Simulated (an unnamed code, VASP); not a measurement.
ZrN: VASP beside the unnamed code

```
Zr N
1.0
     0.00000    2.29751    2.29751
     2.29751    0.00000    2.29751
     2.29751    2.29751    0.00000
Zr N
1 1
Direct
  0.99873 0.00127 0.00127
  0.50827 0.49173 0.49173
```

Alike in both runs: task single point; functional LDA; k mesh 16 × 16 × 16; occupations gaussian, width 0.15 eV; no spin polarisation.

|  | VASP | unnamed code |
| --- | --- | --- |
| version | VASP 6.6.1 | unnamed code |
| potentials or method | VASP PAW LDA potentials, release 64 (Zr_sv, N), cutoff 600 eV | scalar-relativistic, plane waves, PAW |
| valence electrons in the cell | 17 | 17 |

VASP gave:

- gap on the k mesh at the Fermi level (eV): none
- pressure (GPa): -11.1
- traceless stress, the component that is largest in VASP (GPa): 0.37
- rms of the force components (eV/Å): 0.250

Estimate the unnamed code's values.

gap on the k mesh at the Fermi level (eV): none; pressure (GPa): -11.6; traceless stress, the component that is largest in VASP (GPa): 0.36; rms of the force components (eV/Å): 0.246.

LDA's correlation is that of Perdew and Zunger in VASP and of Perdew and Wang (1992) in the unnamed code. Atom by atom the forces differ by 0.003 eV/Å (rms over components). A gap of «none» marks a metal or a gap that the smearing closes.

Run times:

|  | VASP | unnamed code |
| --- | --- | --- |
| wall time | not given | 15 s |
| run on | 1 core | 1 thread |
| processor | Intel Xeon 6975P-C | AMD EPYC 7R43 (Zen 3) |
| launch command | `mpirun -np 1 vasp_std > vasp.out` | `dft run input.yaml --threads 1 --pin off --max-ram 2048MiB --backend cpu --events-out ev --progress --plain --runs-dir out` |

Each run was timed once on a host shared with other jobs, which can slow it. A run may also have computed things that aren't shown. The unnamed code was a development build. These times show the scale of the cost.
